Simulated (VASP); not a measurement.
Al3Si2F:

```
CELL_PARAMETERS angstrom
4.64282 0.00000 0.00000
0.00000 4.64282 0.00000
0.00000 0.00000 5.03396
ATOMIC_POSITIONS crystal
Al 0.50000 0.00000 0.92813
Al 0.00000 0.50000 0.92813
Al 0.50000 0.50000 0.12200
Si 0.50000 0.00000 0.51210
Si 0.00000 0.50000 0.51210
F 0.00000 0.00000 0.95464
```

The cell was generated, and may not be a known phase.

```yaml
Program: VASP 6.6.1
Task: relaxation of cell and atoms
Functional: PBE
Potentials_or_basis: VASP PAW PBE potentials, release 64 (Al, Si, F)
Cutoff: 600 eV
k_mesh: 3 × 3 × 3
Occupations: gaussian, width 0.15 eV
Spin: no spin polarisation
```

At the start: pressure 6.1 GPa; volume 18.09 Å³/atom.

Problem. Where does the relaxation end?

Solution. Over 16 steps the energy falls by 497.7 meV/atom and the volume is 17.18 Å³/atom (-5.0 %); space group P4mm (No. 99, to 0.1 Å) before and after.

The path:
| step | energy change (eV) | largest force (eV/Å) | pressure (GPa) | volume (Å³) |
| --- | --- | --- | --- | --- |
| 1 | 0.0000 | 6.0736 | 6.10 | 108.51 |
| 2 | -1.5837 | 2.4054 | -3.95 | 118.66 |
| 3 | -1.8828 | 2.4133 | -4.04 | 114.20 |
| 4 | -1.8837 | 2.4135 | -3.99 | 114.09 |
| 5 | -2.3165 | 2.0762 | -1.80 | 107.90 |
| 6 | -2.5633 | 1.1388 | 3.61 | 99.04 |
| 7 | -2.7593 | 0.4977 | 1.73 | 100.71 |
| 8 | -2.7618 | 0.5562 | 1.61 | 100.94 |
| 9 | -2.9040 | 0.3014 | -0.60 | 104.04 |
| 10 | -2.9396 | 0.1606 | -2.23 | 106.32 |
| 11 | -2.9716 | 0.2580 | -0.12 | 102.93 |
| 12 | -2.9748 | 0.2230 | -0.65 | 103.71 |
| 13 | -2.9840 | 0.0895 | 0.46 | 102.14 |
| 14 | -2.9845 | 0.0972 | 0.24 | 102.43 |
| 15 | -2.9859 | 0.0851 | 0.00 | 102.79 |
| 16 | -2.9862 | 0.0756 | -0.18 | 103.08 |

Final structure:
```
Al Si F
1.0
     4.28407    0.00000    0.00000
     0.00000    4.28407    0.00000
     0.00000    0.00000    5.61661
Al Si F
3 2 1
Direct
  0.50000 0.00000 0.92336
  0.00000 0.50000 0.92336
  0.50000 0.50000 0.21767
  0.50000 0.00000 0.46837
  0.00000 0.50000 0.46837
  0.00000 0.00000 0.95598
```

Caveat: the k points lie up to 0.49 Å⁻¹ apart in the final cell, too coarse for converged energies and pressures of a metal; the relaxation stopped at a loose force limit of 0.08 eV/Å, so its end isn't a converged minimum.

Time and hardware: the PBE cell relaxation behind this (6 atoms in its input) took 4.3 min (wall time) on one MPI rank of Intel Xeon 8481C. Launch command: `mpirun -np 1 vasp_std > vasp.out`. The host was shared with other jobs, which can slow a run.
